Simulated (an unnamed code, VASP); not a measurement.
InP3 in VASP and in the unnamed code

```
In P
1.0
     3.72450    2.15034    3.29500
    -3.72450    2.15034    3.29500
     0.00000   -4.30068    3.29500
In P
2 6
Direct
  0.72450 0.72450 0.72450
  0.27550 0.27550 0.27550
  0.20370 0.20370 0.75860
  0.75860 0.20370 0.20370
  0.20370 0.75860 0.20370
  0.24140 0.79630 0.79630
  0.79630 0.79630 0.24140
  0.79630 0.24140 0.79630
```

Alike in both runs: task single point; functional r2SCAN; k mesh 5 × 5 × 5; occupations fermi-dirac, width 0.05 eV; no spin polarisation.

|  | VASP | unnamed code |
| --- | --- | --- |
| version | VASP 6.6.1 | unnamed code |
| potentials or method | VASP PAW PBE potentials, release 64 (In_d, P) | scalar-relativistic, plane waves, PAW |
| plane-wave cutoff (eV) | 550 | 600 |
| valence electrons in the cell | 56 | 56 |

VASP gave:

- rms of the force components (eV/Å): 0.089

Which values does the unnamed code return?

rms of the force components (eV/Å): 0.047.

VASP's potentials were made for PBE, not for r2SCAN. Atom by atom the forces differ by 0.051 eV/Å (rms over components).

Run times:

|  | VASP | unnamed code |
| --- | --- | --- |
| wall time | not given | 6.2 s |
| run on | 1 core | 4 threads |
| processor | virtual AMD Turin | Arm Neoverse V2 |
| launch command | `mpirun -np 1 vasp_std > vasp.out` | `dft run input.yaml --threads 4 --pin off --max-ram 14336MiB --backend cpu --events-out ev --progress --plain --runs-dir out` |

Each run was timed once on a shared host, so it is rough. A time includes anything else that the run computed. The unnamed code was a development build.
